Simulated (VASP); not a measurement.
Write the native input for VASP 6.6.1 that does the following.

```yaml
Task: single point
Functional: PBE
Potentials_or_basis: VASP PAW PBE potentials, release 64 (Li_sv, La, Te)
Cutoff: 750 eV
k_mesh: 12 × 12 × 12
Occupations: gaussian, width 0.1 eV
Spin: no spin polarisation
Dipole_correction: no
Further_INCAR_settings: ALGO = Normal; EDIFF = 1e-06; NBANDS = 21
```

The structure of Li3LaTe lies in POSCAR:

```
Li3LaTe
1.0
   -2.1832746991      2.1832746991      6.4149608390
    2.1832746991     -2.1832746991      6.4149608390
    2.1832746991      2.1832746991     -6.4149608390
Li La Te
3 1 1
Direct
    0.4089003666      0.4089003666      0.0000000000
    0.2666922644      0.7666922644      0.5000000000
    0.7666922644      0.2666922644      0.5000000000
    0.0307708906      0.0307708906      0.0000000000
    0.6209461840      0.6209461840      0.0000000000
```

The cell was generated, and may not be a known phase.

The input as run:

INCAR

```
SYSTEM = Li3LaTe
PREC = Accurate
ENCUT = 750
EDIFF = 1E-6
ISMEAR = 0
SIGMA = 0.1
LREAL = .False.
LASPH = .True.
NELM = 200
ALGO = Normal
ISIF = 2
LWAVE = .False.
LCHARG = .True.
GGA = PE
LELF = .True.
LVHAR = .True.
NBANDS = 21
GGA_COMPAT = .False.
LMAXMIX = 6
```

KPOINTS

```
Automatic mesh
0
Gamma
  12 12 12
  0 0 0
```

Potentials or basis: VASP PAW PBE potentials, release 64 (Li_sv, La, Te).

Launch:

```bash
$ cat potpaw_PBE.64/Li_sv/POTCAR potpaw_PBE.64/La/POTCAR potpaw_PBE.64/Te/POTCAR > POTCAR
$ mpirun -np 1 vasp_std > vasp.out
```

It gave:

```
Pressure               : -0.1 GPa
Largest force          : 0.005 eV/Å
Band gap on the k mesh : zero (bands 13 and 14 overlap by 0.25 eV)
```

Caveat: spin-orbit coupling is left out, which moves the levels of the heavy elements.

Wall time 50 min on 1 thread of Intel Xeon 8259CL, with other jobs on the host, peak memory 1.2 GiB.
